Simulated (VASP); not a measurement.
Set up this calculation in VASP 6.6.1, as the native input.

* Task: single point
* Functional: revPBE
* Potentials or basis: VASP PAW PBE potentials, release 64 (Ta_pv, C)
* Cutoff: 600 eV
* k mesh: 10 × 10 × 10
* Occupations: fermi-dirac, width 0.05 eV
* Spin: no spin polarisation
* Dipole correction: no
* Further INCAR settings: ALGO = Normal; EDIFF = 1e-06; NBANDS = 14

The structure of TaC lies in POSCAR:

```
TaC
1.0
    0.0000000000      2.2665993042      2.2665993042
    2.2665993042      0.0000000000      2.2665993042
    2.2665993042      2.2665993042      0.0000000000
Ta C
1 1
Direct
    0.0000000000      0.0000000000      0.0000000000
    0.5000000000      0.5000000000      0.5000000000
```

One way to write it, as run:

INCAR

```
ALGO     = Normal         # electronic algorithm
EDIFF    = 1E-6           # SCF threshold, eV
ENCUT    = 600            # plane-wave cutoff, eV
GGA      = RE             # functional
GGA_COMPAT= F            
ISIF     = 2              # what is computed and relaxed
ISMEAR   = -1             # smearing method
LASPH    = T              # aspherical terms in the spheres
LCHARG   = F              # write CHGCAR
LREAL    = F              # projectors in reciprocal space
LWAVE    = F              # write WAVECAR
NBANDS   = 14             # bands
NELM     = 120            # most SCF steps
PREC     = Accurate       # precision mode
SIGMA    = 0.05           # smearing width, eV
```

KPOINTS

```
k-points
0
Gamma
  10 10 10
```

Potentials or basis: VASP PAW PBE potentials, release 64 (Ta_pv, C).

Launch:

```bash
$ cat potpaw_PBE.64/Ta_pv/POTCAR potpaw_PBE.64/C/POTCAR > POTCAR
$ mpirun -np 1 vasp_std > vasp.out
```

It gave:

- Pressure: -8.3 GPa
- Band gap on the k mesh: zero (an odd number of electrons rules out a gap without spin polarisation)

Caveat: the cell stands under tension; the PAW data sets were made with another functional, which shifts forces and pressure a little; spin-orbit coupling is left out, which moves the levels of the heavy elements.

Wall time 11 s on 1 thread of Intel(R) Xeon(R) Platinum 8488C (Sapphire Rapids), with other jobs on the host, peak memory 0.17 GiB.
